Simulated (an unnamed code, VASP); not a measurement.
# Two plane-wave programs on Nb

```
Nb
1.0
    -1.62512    1.62512    1.62512
     1.62512   -1.62512    1.62512
     1.62512    1.62512   -1.62512
Nb
1
Direct
  0.00000 0.00000 0.00000
```

Alike in both runs: functional LDA; k mesh 26 × 26 × 26; occupations fermi-dirac, width 0.15 eV; no spin polarisation.

The unnamed code relaxed the structure, and its values are those at the end. VASP's run is a single point on that final structure, the one shown.

|  | VASP | unnamed code |
| --- | --- | --- |
| version | VASP 6.6.1 | unnamed code |
| potentials or method | VASP PAW LDA potentials, release 64 (Nb_sv), cutoff 520 eV | scalar-relativistic, plane waves, PAW |
| valence electrons in the cell | 13 | 13 |

```tsv
	VASP	unnamed code	unnamed code less VASP
gap on the k mesh at the Fermi level (eV)	none	none	-
pressure (GPa)	-0.2	0.0	+0.15
```

LDA's correlation is that of Perdew and Zunger in VASP and of Perdew and Wang (1992) in the unnamed code. A gap of «none» marks a metal or a gap that the smearing closes.

How long it took:

|  | unnamed code | VASP |
| --- | --- | --- |
| wall time | 6.4 s | not given |
| run on | 4 threads | 1 core |
| processor | Intel Xeon Platinum 8259CL (Skylake/Cascade Lake) | Intel Xeon 6975P-C (Granite Rapids) |
| launch command | `dft run input.yaml --threads 4 --pin off --max-ram 10240MiB --backend cpu --events-out ev --progress --plain --runs-dir out` | `mpirun -np 1 vasp_std > vasp.out` |

Each time is that of a single run on a shared host, so it is rough. The unnamed code's time covers its whole relaxation, of 4 steps. The unnamed code was a development build.
